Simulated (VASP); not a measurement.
# NbWS4 (Pm) in VASP: notebook

Runs on NbWS4. Level: PBE. Tasks: single point.

Everything below comes from runs of VASP 6.6.1. Logs are shortened: lines on timing, memory, paths and dates and some standing lists are left out, and cuts for length are marked.

### Step 1. The cell of the first run

The structure is monoclinic, space group Pm (No. 6). The conventional cell has a = 5.645 Å, b = 3.251 Å, c = 6.363 Å, α = 90.00°, β = 107.28°, γ = 90.00°. Within 3.3 Å of Nb (site symmetry m) lie 6 S at 2.45 to 2.47 Å and 4 W at 3.22 to 3.30 Å and 2 Nb at 3.25 Å. W (site symmetry m) has 6 S at 2.41 to 2.43 Å and 4 Nb at 3.22 to 3.30 Å and 2 W at 3.25 Å within 3.3 Å. S (site symmetry m) has 1 W at 2.41 Å and 2 Nb at 2.45 Å and 10 S at 3.15 to 3.49 Å within 3.5 Å. Within 3.6 Å of S (site symmetry m) lie 1 W at 2.42 Å and 2 Nb at 2.45 Å and 10 S at 3.15 to 3.52 Å. S (site symmetry m) has 2 W at 2.42 Å and 1 Nb at 2.47 Å and 10 S at 3.08 to 3.54 Å within 3.6 Å. S (site symmetry m) has 2 W at 2.43 Å and 1 Nb at 2.47 Å and 10 S at 3.08 to 3.54 Å within 3.6 Å.

### Step 2. Single point, PBE (18.58 Å³/atom)

INCAR

```
PREC     = Accurate       # precision mode
ENCUT    = 520            # plane-wave cutoff, eV
EDIFF    = 1E-7           # SCF threshold, eV
ISMEAR   = 0              # smearing method
SIGMA    = 0.1            # smearing width, eV
LREAL    = False          # projectors in reciprocal space
LASPH    = True           # aspherical terms in the spheres
NELM     = 60             # most SCF steps
ALGO     = Normal         # electronic algorithm
ISIF     = 2              # what is computed and relaxed
LWAVE    = False          # write WAVECAR
LCHARG   = False          # write CHGCAR
GGA      = PE             # functional
NBANDS   = 34             # bands
```

KPOINTS

```
Automatic mesh
0
Gamma
  6 10 6
```

POSCAR

```
NbWS4
1.0
    5.6446711822      0.0000000000      0.0565049309
    0.0000000000      3.2510788447      0.0000000000
   -1.9509365381      0.0000000000      6.0565992803
Nb W S
1 1 4
Direct
    0.9954825866      0.0000000000      0.9996603240
    0.5041710151      0.5000000000     -0.0000903061
    0.7417391610      0.5000000000      0.7411656420
    0.9152727753      0.5000000000      0.2592351069
    0.2539474077      0.0000000000      0.7468008859
    0.4233870543      0.0000000000      0.2532283471
```

Potentials or basis: VASP PAW PBE potentials, release 64 (Nb_sv, W_sv, S).

Run with:

```
cat potpaw_PBE.64/Nb_sv/POTCAR potpaw_PBE.64/W_sv/POTCAR potpaw_PBE.64/S/POTCAR > POTCAR
mpirun -np 1 vasp_std > vasp.out
```

OUTCAR:

```text
PREC = Accurate
   ENCUT = 520
   EDIFF = 1E-7
   ISMEAR = 0
   LREAL = False
   LASPH = True
   NELM = 60
   ISIF = 2
   GGA = PE

 ion  position               nearest neighbor table
   1  0.995  0.000  1.000-   3 2.45   3 2.45   4 2.45   4 2.45   5 2.47   6 2.47   2 3.22   2 3.22

   2  0.504  0.500  1.000-   3 2.41   4 2.42   5 2.42   5 2.42   6 2.43   6 2.43   1 3.22   1 3.22

   3  0.742  0.500  0.741-   2 2.41   1 2.45   1 2.45
   4  0.915  0.500  0.259-   2 2.42   1 2.45   1 2.45
   5  0.254  0.000  0.747-   2 2.42   2 2.42   1 2.47
   6  0.423  0.000  0.253-   2 2.43   2 2.43   1 2.47

  LATTYP: Found a simple monoclinic cell.
 ALAT       =     5.6449539912
 B/A-ratio  =     0.5759265443
 C/A-ratio  =     1.1272122395
 COS(beta)  =    -0.2970603780

  Lattice vectors:

 A1 = (   5.6446711822,   0.0000000000,   0.0565049309)
 A2 = (   0.0000000000,   3.2510788447,   0.0000000000)
 A3 = (  -1.9509365381,   0.0000000000,   6.0565992803)

Analysis of symmetry for initial positions (statically):
=====================================================================
 Subroutine PRICEL returns:
 Original cell was already a primitive cell.

 Routine SETGRP: Setting up the symmetry group for a
 simple monoclinic supercell.

 Subroutine GETGRP returns: Found  2 space group operations
 (whereof  2 operations were pure point group operations)
 out of a pool of  4 trial point group operations.

The static configuration has the point symmetry C_1h.

Analysis of symmetry for dynamics (positions and initial velocities):
=====================================================================
 Subroutine PRICEL returns:
 Original cell was already a primitive cell.

 Routine SETGRP: Setting up the symmetry group for a
 simple monoclinic supercell.

 Subroutine GETGRP returns: Found  2 space group operations
 (whereof  2 operations were pure point group operations)
 out of a pool of  4 trial point group operations.

The dynamic configuration has the point symmetry C_1h.

 Subroutine INISYM returns: Found  2 space group operations
 (whereof  2 operations are pure point group operations),
 and found     1 'primitive' translations

----------------------------------------------------------------------------------------

                                     Primitive cell

  volume of cell :     111.5047

  direct lattice vectors                    reciprocal lattice vectors
     5.644671182  0.000000000  0.056504931     0.176588828  0.000000000  0.056882349
[... 98 lines left out ...]
   IBRION =     -1    ionic relax: 0-MD 1-quasi-New 2-CG
   NFREE  =      0    steps in history (QN), initial steepest desc. (CG)
   ISIF   =      2    stress and relaxation
   ISYM   =      2    0-nonsym 1-usesym 2-fastsym
   POTIM  = 0.5000    time-step for ionic-motion
   TEBEG  =    0.0;   TEEND  =   0.0 temperature during run
   PSTRESS=    0.0 pullay stress
   NELECT =      51.0000    total number of electrons
   NUPDOWN=      -1.0000    fix difference up-down
   EMIN   =  10.00;   EMAX   =-10.00  energy-range for DOS
   EFERMI =   0.00;   METHOD = LEGACY
   ISMEAR =     0;   SIGMA  =   0.10  broadening in eV -4-tet -1-fermi 0-gaus
   EFERMI_NEDOS =   21; number of points for ismear=-14 and -15
   IALGO  =     38    algorithm
   IMIX   =      4    mixing-type and parameters
     AMIX     =   0.40;   BMIX     =  1.00
     AMIX_MAG =   1.60;   BMIX_MAG =  1.00
  volume/ion in A,a.u.               =      18.58       125.41
  Fermi-wavevector in a.u.,A,eV,Ry     =   1.261345  2.383596 21.646746  1.590991
  Thomas-Fermi vector in A             =   2.394809
   LORBIT       =      0    0 simple, 1 ext, 2 COOP (PROOUT), +10 PAW based schemes
   GGA     = PE    functional components
   LHFCALC =     F    Hartree Fock is set to
   AEXX    =    0.0000 exact exchange contribution
   IVDW    =     0    specifies the selected vdW correction
   LEPSILON=     F    determine dielectric tensor
   LRPA    =     F    only Hartree local field effects (RPA)
 non-spin polarized calculation
 Gauss-broadening in eV      SIGMA  =   0.10
  energy-cutoff  :      520.00
  volume of cell :      111.50
 maximum number of plane-waves:      3036
 NGX is ok and might be reduce to    42

 number of electron      50.9999994 magnetization

 Free energy of the ion-electron system (eV)
  ---------------------------------------------------
  ext. energy  EPLUGINS =         0.00000000
  ---------------------------------------------------
  free energy    TOTEN  =       -45.21738203 eV

  energy without entropy =      -45.20634400  energy(sigma->0) =      -45.21186302

 E-fermi :   6.5131     XC(G=0): -10.6788

 val. band max:        6.4995746410   @ k =  -0.3333   0.1000   0.1667
 cond. band min:       6.5173092050   @ k =   0.1667   0.4000   0.1667
 fundamental gap:      0.0177345640
 Fermi energy:         6.5130815255

 k-point     1 :       0.0000    0.0000    0.0000
  band No.  band energies     occupation
      1     -67.5883      2.00000
      2     -48.2268      2.00000
      3     -31.8305      2.00000
      4     -31.7844      2.00000
      5     -31.7210      2.00000
      6     -24.3566      2.00000
[... 877 lines left out ...]
     33      10.9565      0.00000
     34      11.1192      0.00000

 [... further k-points ...]

------------------------ aborting loop because EDIFF is reached ----------------------------------------

  FORCE on cell =-STRESS in cart. coord.  units (eV):
  Direction    XX          YY          ZZ          XY          YZ          ZX
  --------------------------------------------------------------------------------------
  -------------------------------------------------------------------------------------
  Total        1.4214276      1.4183776      1.4507840      0.0000000      0.0000000     -0.0010431
  in kB       20.4240665     20.3802418     20.8458798      0.0000000      0.0000000     -0.0149885
  external PRESSURE =      20.5500627 kB  Pullay stress =       0.0000000 kB

 VOLUME and BASIS-vectors are now :
 -----------------------------------------------------------------------------
  energy-cutoff  :      520.00
  volume of cell :      111.50
      direct lattice vectors                 reciprocal lattice vectors
     5.644671182  0.000000000  0.056504931     0.176588828  0.000000000  0.056882349
     0.000000000  3.251078845  0.000000000     0.000000000  0.307590202  0.000000000
    -1.950936538  0.000000000  6.056599280    -0.001647482  0.000000000  0.164578474

 POSITION                                       TOTAL-FORCE (eV/Angst)
 -----------------------------------------------------------------------------------
      3.66890      0.00000      6.11079        -0.003937      0.000000      0.002223
      0.89512      1.62554      6.08454         0.002667      0.000000      0.001637
      2.74091      1.62554      4.53086         0.015629      0.000000      0.022337
      4.66066      1.62554      1.62180         0.015965      0.000000     -0.024065
     -0.02351      0.00000      4.53742        -0.015079      0.000000      0.006576
      1.89585      0.00000      1.55763        -0.015245      0.000000     -0.008709
 -----------------------------------------------------------------------------------
    total drift:                               -0.000203      0.000000     -0.000093

  FREE ENERGIE OF THE ION-ELECTRON SYSTEM (eV)
  ---------------------------------------------------
  free  energy   TOTEN  =       -45.2173820325 eV

  energy  without entropy=      -45.2063440029  energy(sigma->0) =      -45.21186302
```

OSZICAR:

```text
N       E                     dE             d eps       ncg     rms          rms(c)
DAV:   1     0.484362611977E+03    0.48436E+03   -0.26324E+04  8768   0.144E+03
DAV:   2    -0.127244357138E+02   -0.49709E+03   -0.47993E+03 10102   0.444E+02
DAV:   3    -0.463288603109E+02   -0.33604E+02   -0.32763E+02 11968   0.103E+02
DAV:   4    -0.482560870782E+02   -0.19272E+01   -0.19174E+01 13824   0.247E+01
DAV:   5    -0.482882478931E+02   -0.32161E-01   -0.32122E-01 11782   0.258E+00    0.279E+01
DAV:   6    -0.455890623916E+02    0.26992E+01   -0.10455E+01 11122   0.215E+01    0.127E+01
DAV:   7    -0.453009423049E+02    0.28812E+00   -0.27172E+00 10254   0.914E+00    0.693E+00
DAV:   8    -0.452459183766E+02    0.55024E-01   -0.94343E-01 11094   0.502E+00    0.238E+00
DAV:   9    -0.452190558863E+02    0.26862E-01   -0.24445E-01 11496   0.252E+00    0.145E+00
DAV:  10    -0.452177127623E+02    0.13431E-02   -0.25132E-02 12226   0.817E-01    0.536E-01
DAV:  11    -0.452173521441E+02    0.36062E-03   -0.57712E-03 10694   0.459E-01    0.130E-01
DAV:  12    -0.452173606997E+02   -0.85557E-05   -0.62107E-04 10712   0.178E-01    0.397E-02
DAV:  13    -0.452173699519E+02   -0.92522E-05   -0.67208E-05 12052   0.468E-02    0.229E-02
DAV:  14    -0.452173794060E+02   -0.94541E-05   -0.14127E-05 10960   0.211E-02    0.918E-03
DAV:  15    -0.452173815853E+02   -0.21793E-05   -0.28600E-06  9512   0.102E-02    0.443E-03
DAV:  16    -0.452173819095E+02   -0.32421E-06   -0.46397E-07  8872   0.335E-03    0.166E-03
DAV:  17    -0.452173820299E+02   -0.12033E-06   -0.83074E-08  6298   0.182E-03    0.549E-04
DAV:  18    -0.452173820325E+02   -0.26712E-08   -0.18279E-08  4638   0.100E-03
   1 F= -.45217382E+02 E0= -.45211863E+02  d E =-.110380E-01
```

stdout:

```text
POSCAR found type information on POSCAR NbW S
 POSCAR found :  3 types and       6 ions
 scaLAPACK will be used
 LDA part: xc-table for (Slater+PW92), standard interpolation
 POSCAR, INCAR and KPOINTS ok, starting setup
 FFT: planning ... GRIDC
 FFT: planning ... GRID_SOFT
 FFT: planning ... GRID
 WAVECAR not read
 entering main loop
```

Wall time 3.8 min (1 thread of AMD EPYC 9R45 (Zen 5), shared host); peak memory 0.48 GiB.

Results:

| Quantity | Value |
| --- | --- |
| Free energy | -45.2174 eV |
| Pressure | 2.1 GPa |
| Largest force | 0.029 eV/Å |
| Band gap on the k mesh | zero (an odd number of electrons rules out a gap without spin polarisation) |

Forces in eV/Å, atoms in the order of the input:
```
Nb  -0.004  0.000  0.002
W    0.003  0.000  0.002
S    0.016  0.000  0.022
S    0.016  0.000 -0.024
S   -0.015  0.000  0.007
S   -0.015  0.000 -0.009
```

Caveat: spin-orbit coupling is left out, which moves the levels of the heavy elements; this functional lacks dispersion, which binds layers or chains, so the pressure and a relaxed spacing across them are unreliable; an odd number of electrons without spin polarisation forces a metal; a magnetic or distorted state may lie lower.

(Part 1 of 2 ends here.)

The gap in the log of VASP goes by the Fermi energy; the results here count the filled bands.